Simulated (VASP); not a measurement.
# MnSi (P2_13) in VASP: notebook, part 2 of 2

VASP 6.6.1. Earlier steps stand in the parts before.

### Step 3. Relaxation of cell and atoms, PBE

This run uses another cell than the first one, of 11.76 Å³/atom.

File INCAR:

```
ALGO = Normal
EDIFF = 1E-6
EDIFFG = -0.002
ENCUT = 600
GGA = PE
IBRION = 2
ISIF = 3
ISMEAR = 0
LASPH = True
LCHARG = False
LREAL = False
LWAVE = False
NELM = 100
NSW = 80
PREC = Accurate
SIGMA = 0.05
```

File KPOINTS:

```
k-points
0
Gamma
  8 8 8
```

File POSCAR:

```
MnSi
1.0
    4.5480000000      0.0000000000      0.0000000000
    0.0000000000      4.5480000000      0.0000000000
    0.0000000000      0.0000000000      4.5480000000
Mn Si
4 4
Direct
    0.1380000000      0.1380000000      0.1380000000
    0.3620000000      0.8620000000      0.6380000000
    0.6380000000      0.3620000000      0.8620000000
    0.8620000000      0.6380000000      0.3620000000
    0.8460000000      0.8460000000      0.8460000000
    0.6540000000      0.1540000000      0.3460000000
    0.3460000000      0.6540000000      0.1540000000
    0.1540000000      0.3460000000      0.6540000000
```

Potentials or basis: VASP PAW PBE potentials, release 64 (Mn_pv, Si).

On the command line:

```
> cat potpaw_PBE.64/Mn_pv/POTCAR potpaw_PBE.64/Si/POTCAR > POTCAR
> mpirun -np 1 vasp_std > vasp.out
```

OUTCAR:

```text
EDIFF = 1E-6
   EDIFFG = -0.002
   ENCUT = 600
   GGA = PE
   IBRION = 2
   ISIF = 3
   ISMEAR = 0
   LASPH = True
   LREAL = False
   NELM = 100
   NSW = 80
   PREC = Accurate

 ion  position               nearest neighbor table
   1  0.138  0.138  0.138-   5 2.30   6 2.40   7 2.40   8 2.40   7 2.53   8 2.53   6 2.53   3 2.79
                             4 2.79   2 2.79   2 2.79   4 2.79   3 2.79
   2  0.362  0.862  0.638-   6 2.30   5 2.40   7 2.40   8 2.40   7 2.53   8 2.53   5 2.53   1 2.79
                             1 2.79   3 2.79   3 2.79   4 2.79   4 2.79
   3  0.638  0.362  0.862-   7 2.30   6 2.40   5 2.40   8 2.40   8 2.53   6 2.53   5 2.53   1 2.79
                             4 2.79   2 2.79   2 2.79   4 2.79   1 2.79
   4  0.862  0.638  0.362-   8 2.30   6 2.40   7 2.40   5 2.40   6 2.53   5 2.53   7 2.53   1 2.79
                             3 2.79   2 2.79   1 2.79   2 2.79   3 2.79
   5  0.846  0.846  0.846-   1 2.30   2 2.40   3 2.40   4 2.40   3 2.53   4 2.53   2 2.53   6 2.81
                             7 2.81   8 2.81   6 2.81   8 2.81   7 2.81
   6  0.654  0.154  0.346-   2 2.30   1 2.40   3 2.40   4 2.40   3 2.53   4 2.53   1 2.53   8 2.81
                             5 2.81   5 2.81   7 2.81   7 2.81   8 2.81
   7  0.346  0.654  0.154-   3 2.30   2 2.40   1 2.40   4 2.40   4 2.53   2 2.53   1 2.53   8 2.81
                             5 2.81   8 2.81   6 2.81   6 2.81   5 2.81
   8  0.154  0.346  0.654-   4 2.30   2 2.40   3 2.40   1 2.40   2 2.53   1 2.53   3 2.53   7 2.81
                             5 2.81   7 2.81   5 2.81   6 2.81   6 2.81

  LATTYP: Found a simple cubic cell.
 ALAT       =     4.5480000000

  Lattice vectors:

 A1 = (   4.5480000000,   0.0000000000,   0.0000000000)
 A2 = (   0.0000000000,   4.5480000000,   0.0000000000)
 A3 = (   0.0000000000,   0.0000000000,   4.5480000000)

Analysis of symmetry for initial positions (statically):
=====================================================================
 Subroutine PRICEL returns:
 Original cell was already a primitive cell.

 Routine SETGRP: Setting up the symmetry group for a
 simple cubic supercell.

 Subroutine GETGRP returns: Found 12 space group operations
 (whereof  3 operations were pure point group operations)
 out of a pool of 48 trial point group operations.

The static configuration has the point symmetry C_3 .
 The point group associated with its full space group is T   .

Analysis of symmetry for dynamics (positions and initial velocities):
=====================================================================
 Subroutine PRICEL returns:
 Original cell was already a primitive cell.

 Routine SETGRP: Setting up the symmetry group for a
 simple cubic supercell.

 Subroutine GETGRP returns: Found 12 space group operations
 (whereof  3 operations were pure point group operations)
 out of a pool of 48 trial point group operations.

The dynamic configuration has the point symmetry C_3 .
 The point group associated with its full space group is T   .

 Subroutine INISYM returns: Found 12 space group operations
 (whereof  3 operations are pure point group operations),
 and found     1 'primitive' translations

----------------------------------------------------------------------------------------

                                     Primitive cell

  volume of cell :      94.0722

  direct lattice vectors                    reciprocal lattice vectors
     4.548000000  0.000000000  0.000000000     0.219876869  0.000000000  0.000000000
     0.000000000  4.548000000  0.000000000     0.000000000  0.219876869  0.000000000
     0.000000000  0.000000000  4.548000000     0.000000000  0.000000000  0.219876869

  length of vectors
[... 97 lines left out ...]
   NSW    =     80    number of steps for IOM
   IBRION =      2    ionic relax: 0-MD 1-quasi-New 2-CG
   NFREE  =      1    steps in history (QN), initial steepest desc. (CG)
   ISIF   =      3    stress and relaxation
   ISYM   =      2    0-nonsym 1-usesym 2-fastsym
   POTIM  = 0.5000    time-step for ionic-motion
   TEBEG  =    0.0;   TEEND  =   0.0 temperature during run
   PSTRESS=    0.0 pullay stress
   NELECT =      68.0000    total number of electrons
   NUPDOWN=      -1.0000    fix difference up-down
   EMIN   =  10.00;   EMAX   =-10.00  energy-range for DOS
   EFERMI =   0.00;   METHOD = LEGACY
   ISMEAR =     0;   SIGMA  =   0.05  broadening in eV -4-tet -1-fermi 0-gaus
   EFERMI_NEDOS =   21; number of points for ismear=-14 and -15
   IALGO  =     38    algorithm
   IMIX   =      4    mixing-type and parameters
     AMIX     =   0.40;   BMIX     =  1.00
     AMIX_MAG =   1.60;   BMIX_MAG =  1.00
  volume/ion in A,a.u.               =      11.76        79.35
  Fermi-wavevector in a.u.,A,eV,Ry     =   1.469233  2.776448 29.370157  2.158646
  Thomas-Fermi vector in A             =   2.584635
   LORBIT       =      0    0 simple, 1 ext, 2 COOP (PROOUT), +10 PAW based schemes
   GGA     = PE    functional components
   LHFCALC =     F    Hartree Fock is set to
   AEXX    =    0.0000 exact exchange contribution
   IVDW    =     0    specifies the selected vdW correction
   LEPSILON=     F    determine dielectric tensor
   LRPA    =     F    only Hartree local field effects (RPA)
 conjugate gradient relaxation of ions
 non-spin polarized calculation
 Gauss-broadening in eV      SIGMA  =   0.05
  energy-cutoff  :      600.00
  volume of cell :       94.07
 maximum number of plane-waves:      3178
   NGX = 19   NGY = 19   NGZ = 19

--------------------------------------- Ionic step        1  -------------------------------------------

 number of electron      68.0000085 magnetization

 Free energy of the ion-electron system (eV)
  ---------------------------------------------------
  ext. energy  EPLUGINS =         0.00000000
  ---------------------------------------------------
  free energy    TOTEN  =       -61.12980448 eV

  energy without entropy =      -61.11698404  energy(sigma->0) =      -61.12339426

------------------------ aborting loop because EDIFF is reached ----------------------------------------

  FORCE on cell =-STRESS in cart. coord.  units (eV):
  Direction    XX          YY          ZZ          XY          YZ          ZX
  --------------------------------------------------------------------------------------
  -------------------------------------------------------------------------------------
  Total       -4.2500790     -4.2500790     -4.2500790      0.0000000     -0.0000000     -0.0000000
  in kB      -72.3846064    -72.3846064    -72.3846064      0.0000000     -0.0000000     -0.0000000
  external PRESSURE =     -72.3846064 kB  Pullay stress =       0.0000000 kB
[... 107 lines left out ...]
  FREE ENERGIE OF THE ION-ELECTRON SYSTEM (eV)
  ---------------------------------------------------
  free  energy   TOTEN  =       -61.2056635489 eV

  energy  without entropy=      -61.1935992350  energy(sigma->0) =      -61.19963139

[... ionic steps 4 to 9 ...]

--------------------------------------- Ionic step       10  -------------------------------------------

 number of electron      68.0000039 magnetization

------------------------ aborting loop because EDIFF is reached ----------------------------------------
[... 79 lines left out ...]
--------------------------------------- Ionic step       12  -------------------------------------------

 number of electron      68.0000038 magnetization

 Free energy of the ion-electron system (eV)
  ---------------------------------------------------
  ext. energy  EPLUGINS =         0.00000000
  ---------------------------------------------------
  free energy    TOTEN  =       -61.20580806 eV

  energy without entropy =      -61.19374774  energy(sigma->0) =      -61.19977790

 E-fermi :  11.2425     XC(G=0): -12.8992

 val. band max:       11.2309935392   @ k =  -0.3750   0.5000   0.2500
 cond. band min:      11.2433364771   @ k =   0.2500   0.0000   0.0000
 fundamental gap:      0.0123429379
 Fermi energy:        11.2425228150

 k-point     1 :       0.0000    0.0000    0.0000
  band No.  band energies     occupation
      1     -36.5325      2.00000
      2     -36.5325      2.00000
      3     -36.5325      2.00000
      4     -36.4868      2.00000
      5     -36.4868      2.00000
      6     -36.4868      2.00000
[... 1021 lines left out ...]
     39      13.2946      0.00000
     40      13.8647      0.00000

 [... further k-points ...]

------------------------ aborting loop because EDIFF is reached ----------------------------------------

  FORCE on cell =-STRESS in cart. coord.  units (eV):
  Direction    XX          YY          ZZ          XY          YZ          ZX
  --------------------------------------------------------------------------------------
  -------------------------------------------------------------------------------------
  Total        0.0055308      0.0055308      0.0055308      0.0000000      0.0000000      0.0000000
  in kB        0.0974792      0.0974792      0.0974792      0.0000000      0.0000000      0.0000000
  external PRESSURE =       0.0974792 kB  Pullay stress =       0.0000000 kB
[... 23 lines left out ...]
  FREE ENERGIE OF THE ION-ELECTRON SYSTEM (eV)
  ---------------------------------------------------
  free  energy   TOTEN  =       -61.2058080586 eV

  energy  without entropy=      -61.1937477389  energy(sigma->0) =      -61.19977790

 reached required accuracy - stopping structural energy minimisation
```

Wall time 7.9 min (1 thread of Intel Xeon 6975P-C (Granite Rapids), shared host); peak memory 0.31 GiB.

Results:

* Free energy: -61.2058 eV
* Relaxed volume: 11.36 Å³/atom
* Relaxed cell: a = 4.496 Å, b = 4.496 Å, c = 4.496 Å, α = 90.00°, β = 90.00°, γ = 90.00°
* Space group after relaxing (to 0.1 Å): P2_13 (No. 198)
* Energy gained by relaxing: 9.5 meV/atom
* Ionic steps: 12
* Pressure after relaxing: 0.0 GPa
* Band gap on the k mesh: zero (bands 34 and 35 overlap by 0.49 eV)

The path:
```tsv
step	energy change (eV)	largest force (eV/Å)	pressure (GPa)	volume (Å³)
1	0.0000	0.1973	-7.24	94.07
2	0.0541	0.2453	11.01	87.02
3	-0.0759	0.0242	-0.08	90.92
4	-0.0759	0.0235	0.16	90.86
5	-0.0759	0.0124	-0.12	90.99
6	-0.0759	0.0147	-0.07	90.95
7	-0.0759	0.0129	-0.17	90.98
8	-0.0759	0.0145	-0.12	90.96
9	-0.0760	0.0033	0.00	90.93
10	-0.0760	0.0021	0.02	90.94
11	-0.0760	0.0018	-0.05	90.94
12	-0.0760	0.0017	0.01	90.90
```

Final structure:
```cif
data_structure
_symmetry_space_group_name_H-M 'P 1'
_symmetry_Int_Tables_number 1
_cell_length_a 4.4964
_cell_length_b 4.4964
_cell_length_c 4.4964
_cell_angle_alpha 90.000
_cell_angle_beta 90.000
_cell_angle_gamma 90.000
_cell_volume 90.90
loop_
_atom_site_label
_atom_site_type_symbol
_atom_site_fract_x
_atom_site_fract_y
_atom_site_fract_z
_atom_site_occupancy
Mn1 Mn 0.13730 0.13730 0.13730 1
Mn2 Mn 0.36270 0.86270 0.63730 1
Mn3 Mn 0.63730 0.36270 0.86270 1
Mn4 Mn 0.86270 0.63730 0.36270 1
Si1 Si 0.84565 0.84565 0.84565 1
Si2 Si 0.65435 0.15435 0.34565 1
Si3 Si 0.34565 0.65435 0.15435 1
Si4 Si 0.15435 0.34565 0.65435 1
```

Caveat: the run has no spin polarisation. Spin polarisation is off, so any magnetic state and its effect on volume and gap are missing.
